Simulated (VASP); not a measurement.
Write the native input for VASP 6.6.1 that does the following.

```yaml
Task: relaxation of cell and atoms
Functional: PBE
Potentials_or_basis: VASP PAW PBE potentials, release 64 (Nb_sv, Te)
Cutoff: 500 eV
k_mesh: 24 × 24 × 10
Occupations: gaussian, width 0.1 eV
Spin: no spin polarisation
Dipole_correction: no
Further_INCAR_settings: ALGO = Normal; EDIFF = 1e-07; IBRION = 2; EDIFFG = -0.01; NSW = 100; ISIF = 3
```

The structure of NbTe lies in POSCAR:

```
NbTe
1.0
    3.1565211621      0.0000000000      0.0000000000
   -1.5782605811      2.7336275140      0.0000000000
    0.0000000000      0.0000000000      5.5121783765
Nb Te
1 1
Direct
    0.0000000000      0.0000000000      0.5000000000
    0.0000000000      0.0000000000      0.0000000000
```

The cell was generated, and may not be a known phase.

The input as run:

INCAR

```
SYSTEM = NbTe
PREC = Accurate
ENCUT = 500
EDIFF = 1E-7
ISMEAR = 0
SIGMA = 0.1
LREAL = .False.
LASPH = .True.
NELM = 120
ALGO = Normal
ISIF = 3
LWAVE = .False.
LCHARG = .False.
GGA = PE
IBRION = 2
NSW = 100
EDIFFG = -0.01
GGA_COMPAT = .False.
NELMIN = 4
```

KPOINTS

```
Automatic mesh
0
Gamma
  24 24 10
  0 0 0
```

Potentials or basis: VASP PAW PBE potentials, release 64 (Nb_sv, Te).

Run with:

```bash
$ cat potpaw_PBE.64/Nb_sv/POTCAR potpaw_PBE.64/Te/POTCAR > POTCAR
$ mpirun -np 1 vasp_std > vasp.out
```

Results of the run:

The relaxed volume is 23.75 Å³/atom and the relaxed cell is a = 3.155 Å, b = 3.155 Å, c = 5.510 Å, α = 90.00°, β = 90.00°, γ = 120.00°. The space group after relaxing (to 0.1 Å) is P6/mmm (No. 191), the energy gained by relaxing is 0.0 meV/atom and the ionic steps are 5. The pressure after relaxing is 0.0 GPa and the band gap on the k mesh is zero (an odd number of electrons rules out a gap without spin polarisation).

Caveat: spin-orbit coupling is left out, which moves the levels of the heavy elements; an odd number of electrons without spin polarisation forces a metal; a magnetic or distorted state may lie lower.

It took 14 min on 1 thread of AMD EPYC 9755 128-Core Processor (shared host), peak memory 0.33 GiB.
